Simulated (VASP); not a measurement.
# AlSi16 (a cell with a defect) in VASP: single point with LDA

Aim: the single point of AlSi16 (a cell with a defect) with LDA.

All numbers are computed with VASP 6.6.1; they aren't measurements. Logs are shortened: lines on timing, memory, paths and dates and some standing lists are left out, and cuts for length are marked.

### Step 1. The cell of the first run

The cell holds a defect, 17 atoms: a = 7.679 Å, b = 7.679 Å, c = 7.679 Å, α = 60.00°, β = 60.00°, γ = 60.00°.

### Step 2. Single point, LDA, collinear spin, zero start

INCAR

```
  PREC = Accurate
  ENCUT = 520
  EDIFF = 1E-6
  ISMEAR = 0
  SIGMA = 0.05
  LREAL = Auto
  LASPH = True
  NELM = 150
  ALGO = Normal
  ISIF = 2
  LWAVE = False
  LCHARG = False
  ISPIN = 2
  MAGMOM = 0 0 0 0 0 0 0 0 0 0 0 0 0 0 0 0 0
  LORBIT = 11
  GGA = CA
  NBANDS = 52
```

KPOINTS

```
regular mesh
0
Gamma
  2 2 2
```

POSCAR

```
AlSi16
1.0
    0.0000000000      5.4300000000      5.4300000000
    5.4300000000      0.0000000000      5.4300000000
    5.4300000000      5.4300000000      0.0000000000
Si Al
16 1
Direct
   -0.0023439227      0.0003945672      0.0011142726
    0.1273303867      0.1229791897      0.1236880295
    0.0050743094     -0.0135709945      0.5043575506
    0.1272888582      0.1229962247      0.6262697053
    0.0050427256      0.5036900552     -0.0127933702
    0.1273861878      0.6255740331      0.1236524862
    0.0050596685      0.5037213628      0.5043163904
    0.1260982505      0.6241860958      0.6250174033
    0.5021971455      0.0005803867      0.0013080110
    0.6263618785      0.1240220994      0.1250034991
    0.5021621547      0.0005455801      0.4963024862
    0.6244558932      0.1229098527      0.6264735727
    0.5022483425      0.4953336096      0.0013518416
    0.6244242173      0.6257654696      0.1235673112
    0.4882659300      0.5035815838      0.5041950276
    0.6244369245      0.6257275322      0.6265201657
    0.8760345304      0.3742737569      0.3749905157
```

Potentials or basis: VASP PAW LDA potentials, release 64 (Si, Al).

Run with:

```
$ cat potpaw_LDA.64/Si/POTCAR potpaw_LDA.64/Al/POTCAR > POTCAR
$ mpirun -np 1 vasp_std > vasp.out
```

OUTCAR:

```text
PREC = Accurate
   ENCUT = 520
   EDIFF = 1E-6
   ISMEAR = 0
   LREAL = Auto
   LASPH = True
   NELM = 150
   ISIF = 2
   ISPIN = 2
   LORBIT = 11
   GGA = CA

 ion  position               nearest neighbor table
   1  0.998  0.000  0.001-  10 2.33   6 2.35   2 2.35   4 2.35
   2  0.127  0.123  0.124-   1 2.35   9 2.35   3 2.39   5 2.39  17 2.73
   3  0.005  0.986  0.504-   8 2.27  12 2.39   2 2.39   4 2.39  17 2.43
   4  0.127  0.123  0.626-   1 2.35  11 2.35   3 2.39   7 2.39  17 2.73
   5  0.005  0.504  0.987-   8 2.27  14 2.39   6 2.39   2 2.39  17 2.43
   6  0.127  0.626  0.124-   1 2.35  13 2.35   7 2.39   5 2.39  17 2.73
   7  0.005  0.504  0.504-   8 2.27  16 2.39   6 2.39   4 2.39  17 2.43
   8  0.126  0.624  0.625-  15 2.27   5 2.27   7 2.27   3 2.27
   9  0.502  0.001  0.001-  10 2.33  14 2.35  12 2.35   2 2.35
  10  0.626  0.124  0.125-   1 2.33  11 2.33   9 2.33  13 2.33
  11  0.502  0.001  0.496-  10 2.33  16 2.35  12 2.35   4 2.35
  12  0.624  0.123  0.626-  11 2.35   9 2.35   3 2.39  15 2.39  17 2.73
  13  0.502  0.495  0.001-  10 2.33  14 2.35  16 2.35   6 2.35
  14  0.624  0.626  0.124-   9 2.35  13 2.35   5 2.39  15 2.39  17 2.73
  15  0.488  0.504  0.504-   8 2.27  14 2.39  16 2.39  12 2.39  17 2.43
  16  0.624  0.626  0.627-  11 2.35  13 2.35   7 2.39  15 2.39  17 2.73
  17  0.876  0.374  0.375-  15 2.43   5 2.43   7 2.43   3 2.43   4 2.73   2 2.73   6 2.73  12 2.73
                            16 2.73  14 2.73

  LATTYP: Found a face centered cubic cell.
 ALAT       =    10.8600000000

  Lattice vectors:

 A1 = (   0.0000000000,   5.4300000000,   5.4300000000)
 A2 = (   5.4300000000,   0.0000000000,   5.4300000000)
 A3 = (   5.4300000000,   5.4300000000,   0.0000000000)

Analysis of symmetry for initial positions (statically):
=====================================================================
 Subroutine PRICEL returns:
 Original cell was already a primitive cell.

 Routine SETGRP: Setting up the symmetry group for a
 face centered cubic supercell.

 Subroutine GETGRP returns: Found  1 space group operations
 (whereof  1 operations were pure point group operations)
 out of a pool of 48 trial point group operations.

The static configuration has the point symmetry C_1 .

Analysis of symmetry for dynamics (positions and initial velocities):
=====================================================================
 Subroutine PRICEL returns:
 Original cell was already a primitive cell.

 Routine SETGRP: Setting up the symmetry group for a
 face centered cubic supercell.

 Subroutine GETGRP returns: Found  1 space group operations
 (whereof  1 operations were pure point group operations)
 out of a pool of 48 trial point group operations.

The dynamic configuration has the point symmetry C_1 .

Analysis of structural, dynamic, and magnetic symmetry:
=====================================================================
 Subroutine PRICEL returns:
 Original cell was already a primitive cell.

 Routine SETGRP: Setting up the symmetry group for a
 face centered cubic supercell.

 Subroutine GETGRP returns: Found  1 space group operations
 (whereof  1 operations were pure point group operations)
 out of a pool of 48 trial point group operations.

The overall configuration has the point symmetry C_1 .

 Subroutine INISYM returns: Found  1 space group operations
 (whereof  1 operations are pure point group operations),
 and found     1 'primitive' translations

----------------------------------------------------------------------------------------

                                     Primitive cell

  volume of cell :     320.2060

  direct lattice vectors                    reciprocal lattice vectors
     0.000000000  5.430000000  5.430000000    -0.092081031  0.092081031  0.092081031
     5.430000000  0.000000000  5.430000000     0.092081031 -0.092081031  0.092081031
     5.430000000  5.430000000  0.000000000     0.092081031  0.092081031 -0.092081031

  length of vectors
     7.679179644  7.679179644  7.679179644     0.159489025  0.159489025  0.159489025

  position of ions in fractional coordinates (direct lattice)
     0.997656077  0.000394567  0.001114273
     0.127330387  0.122979190  0.123688030
     0.005074309  0.986429005  0.504357551
     0.127288858  0.122996225  0.626269705
     0.005042726  0.503690055  0.987206630
     0.127386188  0.625574033  0.123652486
[... 9 lines left out ...]
     0.624436925  0.625727532  0.626520166
     0.876034530  0.374273757  0.374990516

  ion indices of the primitive-cell ions
   primitive index   ion index
                 1           1
                 2           2
                 3           3
                 4           4
                 5           5
                 6           6
[... 9 lines left out ...]
                16          16
                17          17

----------------------------------------------------------------------------------------

 KPOINTS: regular mesh

Automatic generation of k-mesh.
 Grid dimensions read from file:
 generate k-points for:    2    2    2

 Generating k-lattice:

  Cartesian coordinates                     Fractional coordinates (reciprocal lattice)
    -0.046040516  0.046040516  0.046040516     0.500000000  0.000000000  0.000000000
     0.046040516 -0.046040516  0.046040516     0.000000000  0.500000000  0.000000000
     0.046040516  0.046040516 -0.046040516     0.000000000  0.000000000  0.500000000

  Length of vectors
     0.079744512  0.079744512  0.079744512

  Shift w.r.t. Gamma in fractional coordinates (k-lattice)
     0.000000000  0.000000000  0.000000000

 Subroutine IBZKPT returns following result:
 ===========================================

 Found      8 irreducible k-points:

 Following reciprocal coordinates:
            Coordinates               Weight
  0.000000  0.000000  0.000000      1.000000
  0.500000  0.000000  0.000000      1.000000
  0.000000  0.500000  0.000000      1.000000
  0.000000  0.000000  0.500000      1.000000
  0.500000  0.500000  0.500000      1.000000
  0.500000  0.500000  0.000000      1.000000
  0.000000  0.500000  0.500000      1.000000
  0.500000  0.000000  0.500000      1.000000
   k-points           NKPTS =      8   k-points in BZ     NKDIM =      8   number of bands    NBANDS=     52
   number of dos      NEDOS =    301   number of ions     NIONS =     17
   total plane-waves  NPLWV = 216000
   dimension x,y,z NGX =    60 NGY =   60 NGZ =   60
   dimension x,y,z NGXF=   120 NGYF=  120 NGZF=  120
   ions per type =              16   1
   NGX,Y,Z   is equivalent  to a cutoff of  12.99, 12.99, 12.99 a.u.
   NGXF,Y,Z  is equivalent  to a cutoff of  25.98, 25.98, 25.98 a.u.
 SYSTEM =  unknown system
   PREC   = accura    normal or accurate (medium, high low for compatibility)
   ISTART =      0    job   : 0-new  1-cont  2-samecut
   ICHARG =      2    charge: 1-file 2-atom 10-const
   ISPIN  =      2    spin polarized calculation?
   LNONCOLLINEAR =      F non collinear calculations
   LSORBIT =      F    spin-orbit coupling
   LASPH  =      T    aspherical Exc in radial PAW
   ENCUT  =  520.0 eV  38.22 Ry    6.18 a.u.  14.28 14.28 14.28*2*pi/ulx,y,z
   NELM   =    150;   NELMIN=  2; NELMDL= -5     # of ELM steps
   EDIFF  = 0.1E-05   stopping-criterion for ELM
   LREAL  =      T    real-space projection
   EDIFFG = 0.1E-04   stopping-criterion for IOM
   NSW    =      0    number of steps for IOM
   IBRION =     -1    ionic relax: 0-MD 1-quasi-New 2-CG
   NFREE  =      0    steps in history (QN), initial steepest desc. (CG)
   ISIF   =      2    stress and relaxation
   ISYM   =      2    0-nonsym 1-usesym 2-fastsym
   POTIM  = 0.5000    time-step for ionic-motion
   TEBEG  =    0.0;   TEEND  =   0.0 temperature during run
   PSTRESS=    0.0 pullay stress
   NELECT =      67.0000    total number of electrons
   NUPDOWN=      -1.0000    fix difference up-down
   EMIN   =  10.00;   EMAX   =-10.00  energy-range for DOS
   EFERMI =   0.00;   METHOD = LEGACY
   ISMEAR =     0;   SIGMA  =   0.05  broadening in eV -4-tet -1-fermi 0-gaus
   EFERMI_NEDOS =   21; number of points for ismear=-14 and -15
   IALGO  =     38    algorithm
   IMIX   =      4    mixing-type and parameters
     AMIX     =   0.40;   BMIX     =  1.00
     AMIX_MAG =   1.60;   BMIX_MAG =  1.00
  volume/ion in A,a.u.               =      18.84       127.11
  Fermi-wavevector in a.u.,A,eV,Ry     =   0.971904  1.836632 12.852022  0.944597
  Thomas-Fermi vector in A             =   2.102159
   LORBIT       =     11    0 simple, 1 ext, 2 COOP (PROOUT), +10 PAW based schemes
   GGA     = CA    functional components
   LHFCALC =     F    Hartree Fock is set to
   AEXX    =    0.0000 exact exchange contribution
   IVDW    =     0    specifies the selected vdW correction
   LEPSILON=     F    determine dielectric tensor
   LRPA    =     F    only Hartree local field effects (RPA)
 spin polarized calculation
 Gauss-broadening in eV      SIGMA  =   0.05
  energy-cutoff  :      520.00
  volume of cell :      320.21
 maximum number of plane-waves:      8646
 NGX is ok and might be reduce to    60

 number of electron      67.0000001 magnetization       0.0000192

 number of electron      67.0000001 magnetization      -0.0000053

 Free energy of the ion-electron system (eV)
  ---------------------------------------------------
  ext. energy  EPLUGINS =         0.00000000
  ---------------------------------------------------
  free energy    TOTEN  =       -96.13435515 eV

  energy without entropy =      -96.12730280  energy(sigma->0) =      -96.13082898

 E-fermi :   6.7522     XC(G=0):  -9.8340

 val. band max:        6.7521583303   @ k =   0.0000   0.0000   0.0000
 cond. band min:       6.7523230052   @ k =   0.0000   0.0000   0.0000
 fundamental gap:      0.0001646749
 Fermi energy:         6.7522409597

 spin component 1

 k-point     1 :       0.0000    0.0000    0.0000
  band No.  band energies     occupation
      1      -6.0584      1.00000
      2      -3.5967      1.00000
      3      -3.5878      1.00000
      4      -3.5877      1.00000
      5      -3.5876      1.00000
      6      -2.4549      1.00000
[... 373 lines left out ...]
     44      10.2018      0.00000
     45      10.3608      0.00000
 Fermi energy:         6.7522409597

 spin component 2

 k-point     1 :       0.0000    0.0000    0.0000
  band No.  band energies     occupation
      1      -6.0584      1.00000
      2      -3.5967      1.00000
      3      -3.5878      1.00000
      4      -3.5877      1.00000
      5      -3.5876      1.00000
      6      -2.4549      1.00000
[... 373 lines left out ...]
     44      10.2018      0.00000
     45      10.3608      0.00000
 [bands above 45 left out]

------------------------ aborting loop because EDIFF is reached ----------------------------------------

  FORCE on cell =-STRESS in cart. coord.  units (eV):
  Direction    XX          YY          ZZ          XY          YZ          ZX
  --------------------------------------------------------------------------------------
  -------------------------------------------------------------------------------------
  Total        3.5769197      3.5771875      3.5755214     -0.0019454      0.0131655     -0.0173976
  in kB       17.8974140     17.8987539     17.8904176     -0.0097339      0.0658745     -0.0870501
  external PRESSURE =      17.8955285 kB  Pullay stress =       0.0000000 kB

 VOLUME and BASIS-vectors are now :
 -----------------------------------------------------------------------------
  energy-cutoff  :      520.00
  volume of cell :      320.21
      direct lattice vectors                 reciprocal lattice vectors
     0.000000000  5.430000000  5.430000000    -0.092081031  0.092081031  0.092081031
     5.430000000  0.000000000  5.430000000     0.092081031 -0.092081031  0.092081031
     5.430000000  5.430000000  0.000000000     0.092081031  0.092081031 -0.092081031

 POSITION                                       TOTAL-FORCE (eV/Angst)
 -----------------------------------------------------------------------------------
      0.00819      5.42332      5.41941         0.013678     -0.013557     -0.013008
      1.33940      1.36303      1.35918        -0.007459     -0.000018      0.001272
      8.09497      2.76621      5.38386         0.002459     -0.000062      0.006690
      4.06851      4.09182      1.35905        -0.000430      0.008674      0.001409
      8.09557      5.38791      2.76242         0.000484      0.008708     -0.002820
      4.06830      1.36314      4.08857        -0.001483      0.000339      0.007010
[... 9 lines left out ...]
      6.79970      6.79270      6.78839         0.000150     -0.001162     -0.000850
      4.06851      6.79307      6.78917         0.002221     -0.002514     -0.002367
 -----------------------------------------------------------------------------------
    total drift:                                0.002534     -0.003428      0.001116

  FREE ENERGIE OF THE ION-ELECTRON SYSTEM (eV)
  ---------------------------------------------------
  free  energy   TOTEN  =       -96.1343551522 eV

  energy  without entropy=      -96.1273027984  energy(sigma->0) =      -96.13082898

 total charge

# of ion       s       p       d       tot
------------------------------------------
    1        0.753   0.955   0.000   1.708
    2        0.750   0.936   0.000   1.686
    3        0.765   0.956   0.000   1.721
    4        0.750   0.936   0.000   1.686
    5        0.765   0.956   0.000   1.721
    6        0.750   0.936   0.000   1.686
[... 9 lines left out ...]
   16        0.750   0.936   0.000   1.686
   17        0.517   0.342   0.000   0.859
--------------------------------------------------
tot         12.604  15.570   0.000  28.174

 magnetization (x)

# of ion       s       p       d       tot
------------------------------------------
    1       -0.000  -0.000   0.000  -0.000
    2       -0.000  -0.000   0.000  -0.000
    3        0.000  -0.000   0.000  -0.000
    4       -0.000  -0.000   0.000  -0.000
    5       -0.000  -0.000   0.000  -0.000
    6        0.000  -0.000   0.000   0.000
[... 9 lines left out ...]
   16        0.000   0.000   0.000   0.000
   17        0.000   0.000   0.000   0.000
--------------------------------------------------
tot          0.000   0.000   0.000   0.000
```

It took 3.6 min on 1 thread of Intel Xeon 6975P-C (Granite Rapids), shared host; peak memory 0.47 GiB.

Results:

* Free energy: -96.1344 eV
* Pressure: 1.8 GPa
* Largest force: 0.023 eV/Å
* Net moment: 0.00 μB per cell
* Valence electrons inside the program's atomic spheres: Si 1.71, 1.69, 1.72, 1.76 (each value once); Al 0.86

Forces in eV/Å, atoms in the order of the input:
```
Si   0.014 -0.014 -0.013
Si  -0.007  0.000  0.001
Si   0.002  0.000  0.007
Si   0.000  0.009  0.001
Si   0.000  0.009 -0.003
Si  -0.001  0.000  0.007
Si  -0.009  0.000 -0.004
Si   0.006 -0.008 -0.001
Si   0.011  0.009  0.010
Si   0.005 -0.007 -0.002
Si  -0.010 -0.011  0.010
Si   0.001 -0.002 -0.003
Si  -0.010  0.009 -0.010
Si   0.001  0.001 -0.001
Si  -0.005  0.007  0.004
Si   0.000 -0.001 -0.001
Al   0.002 -0.003 -0.002
```

Levels at points of the mesh, in eV from the Fermi level:
Spin up:
```csv
k point,band 30,band 31,band 32,band 33,band 34,band 35,band 36,band 37
"(0.00, 0.00, 0.00)",-1.66,-0.67,-0.67,-0.66,-0.20,-0.19,-0.19,0.00
"(0.50, 0.00, 0.00)",-1.49,-1.31,-1.31,-0.58,0.23,0.56,0.56,0.88
"(0.00, 0.50, 0.00)",-1.49,-1.31,-1.31,-0.58,0.23,0.56,0.56,0.88
"(0.00, 0.00, 0.50)",-1.49,-1.31,-1.31,-0.58,0.23,0.56,0.56,0.88
"(0.50, 0.50, 0.50)",-1.49,-1.31,-1.31,-0.58,0.23,0.56,0.56,0.88
"(0.50, 0.50, 0.00)",-1.93,-1.93,-1.81,-0.22,0.21,1.12,1.42,1.42
"(0.00, 0.50, 0.50)",-1.93,-1.93,-1.81,-0.23,0.21,1.12,1.42,1.42
"(0.50, 0.00, 0.50)",-1.93,-1.93,-1.81,-0.23,0.21,1.12,1.42,1.42
```
Spin down:
```csv
k point,band 31,band 32,band 33,band 34,band 35,band 36
"(0.00, 0.00, 0.00)",-0.67,-0.67,-0.66,-0.20,-0.19,-0.19
"(0.50, 0.00, 0.00)",-1.31,-1.31,-0.58,0.23,0.56,0.56
"(0.00, 0.50, 0.00)",-1.31,-1.31,-0.58,0.23,0.56,0.56
"(0.00, 0.00, 0.50)",-1.31,-1.31,-0.58,0.23,0.56,0.56
"(0.50, 0.50, 0.50)",-1.31,-1.31,-0.58,0.23,0.56,0.56
"(0.50, 0.50, 0.00)",-1.93,-1.81,-0.22,0.21,1.12,1.42
"(0.00, 0.50, 0.50)",-1.93,-1.81,-0.23,0.21,1.12,1.42
"(0.50, 0.00, 0.50)",-1.93,-1.81,-0.23,0.21,1.12,1.42
```

Caveat: the k points lie up to 0.50 Å⁻¹ apart; no moment was typed at the start, so none could form.
